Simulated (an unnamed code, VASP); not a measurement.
## One calculation of AlBSb3P2, two programs

```
Al B Sb P
1.0
     3.39522    0.00000    0.00000
     0.00000    3.44018    0.00000
     0.00000    0.00000   13.52809
Al B Sb P
1 1 3 2
Direct
  0.00000 0.00000 0.01520
  0.50000 0.50000 0.21286
  0.00000 0.00000 0.43623
  0.50000 0.50000 0.61311
  0.00000 0.50000 0.85873
  0.00000 0.50000 0.29374
  0.50000 0.00000 0.13213
```

Alike in both runs: functional PBE; k mesh 10 × 10 × 4; occupations gaussian, width 0.1 eV; no spin polarisation.

The unnamed code relaxed the structure, and its values are those at the end. VASP's run is a single point on that final structure, the one shown.

```csv
,VASP,unnamed code
version,VASP 6.6.1,unnamed code
potentials or method,"VASP PAW PBE potentials, release 64 (Al, B, Sb, P)","scalar-relativistic, plane waves, PAW"
plane-wave cutoff (eV),520,420
valence electrons in the cell,31,61
```

|  | VASP | unnamed code | unnamed code less VASP |
| --- | --- | --- | --- |
| gap on the k mesh at the Fermi level (eV) | none | none | - |
| pressure (GPa) | 0.0 | 0.0 | +0.02 |
| rms of the force components (eV/Å) | 0.017 | 0.001 | -0.0160 |

A gap of «none» marks a metal or a gap that the smearing closes. VASP's potentials hold 31 valence electrons a cell and the unnamed code's 61, so a difference there can come from the potentials and not from the codes.

Neither program's run includes spin-orbit coupling.

Time and hardware:

- unnamed code: 7.1 min of wall time on 1 thread of an Intel Xeon Platinum 8488C (Sapphire Rapids), started by `dft run input.yaml --threads 1 --pin off --max-ram 2560MiB --backend cpu --events-out ev --progress --plain --runs-dir out`.

Each time is that of a single run on a shared host, so it is rough. The unnamed code's time covers its whole relaxation, of 8 steps. The unnamed code was a development build. These times show the scale of the cost.
